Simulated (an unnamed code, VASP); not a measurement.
**Two plane-wave programs on W**

```xyz
3
Lattice="0.0000 0.0000 3.1684 0.0000 3.1684 0.0000 -4.7559 -1.5842 -1.5842" Properties=species:S:1:pos:R:3 pbc="T T T"
W    -3.1706    0.0000    0.0000
W     0.0000    0.0000    0.0000
W    -1.5853    1.5842    1.5842
```

Alike in both runs: functional r2SCAN; k mesh 14 × 14 × 14; occupations gaussian, width 0.1 eV; no spin polarisation.

The unnamed code relaxed the structure, and its values are those at the end. VASP's run is a single point on that final structure, the one shown.

|  | VASP | unnamed code |
| --- | --- | --- |
| version | VASP 6.6.1 | unnamed code |
| potentials or method | VASP PAW PBE potentials, release 64 (W_sv) | scalar-relativistic, plane waves, PAW |
| plane-wave cutoff (eV) | 550 | 500 |
| valence electrons in the cell | 42 | 42 |

The unnamed code gave:

| Item | Value |
| --- | --- |
| gap on the k mesh at the Fermi level (eV) | none |
| pressure (GPa) | 0.0 |

Question: What did VASP give for the same quantities?

Answer: gap on the k mesh at the Fermi level (eV): none; pressure (GPa): 1.3.

VASP's potentials were made for PBE, not for r2SCAN. A gap of «none» marks a metal or a gap that the smearing closes.

Neither program's run includes spin-orbit coupling.

Cost of the runs:

|  | unnamed code | VASP |
| --- | --- | --- |
| wall time | 218 s | not given |
| run on | 1 thread | 1 core |
| processor | Intel Xeon at 2.5 GHz (Skylake/Cascade Lake) | Intel Xeon 8259CL |
| launch command | `dft run input.yaml --threads 1 --pin off --max-ram 2560MiB --backend cpu --events-out ev --progress --plain --runs-dir out` | `mpirun -np 1 vasp_std > vasp.out` |

Each time is that of a single run on a shared host, so it is rough. The unnamed code's time covers its whole relaxation, of 4 steps. The unnamed code was a development build.
